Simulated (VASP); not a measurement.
A run of VASP 6.6.1:

File INCAR:

```
SYSTEM = Sn
  PREC = Accurate
  ENCUT = 600
  EDIFF = 1E-6
  ISMEAR = 0
  SIGMA = 0.1
  LREAL = .False.
  LASPH = .True.
  NELM = 100
  ALGO = Fast
  ISIF = 4
  LWAVE = .False.
  LCHARG = .False.
  GGA = CA
  IBRION = 2
  NSW = 50
  EDIFFG = -0.01
```

KPOINTS

```
Automatic mesh
0
Gamma
  16 16 16
  0 0 0
```

POSCAR

```
Sn
1.0
   -2.8352326082      2.8352326082      1.5296096399
    2.8352326082     -2.8352326082      1.5296096399
    2.8352326082      2.8352326082     -1.5296096399
Sn
2
Direct
    0.0000000000      0.0000000000      0.0000000000
    0.7500000000      0.2500000000      0.5000000000
```

Potentials or basis: VASP PAW LDA potentials, release 64 (Sn_d).

The run is started by

```bash
$ cat potpaw_LDA.64/Sn_d/POTCAR > POTCAR
$ mpirun -np 1 vasp_std > vasp.out
```

Hardware: 1 thread of Intel(R) Xeon(R) Platinum 8275CL CPU @ 3.00GHz (Skylake/Cascade Lake), on a shared host.

Problem. Estimate the wall time of this run.

Solution. Wall time 5.3 min on 1 thread of Intel(R) Xeon(R) Platinum 8275CL CPU @ 3.00GHz (Skylake/Cascade Lake) (shared host), peak memory 0.42 GiB. Counts: scf iterations 13, k points 349, ion steps 1.
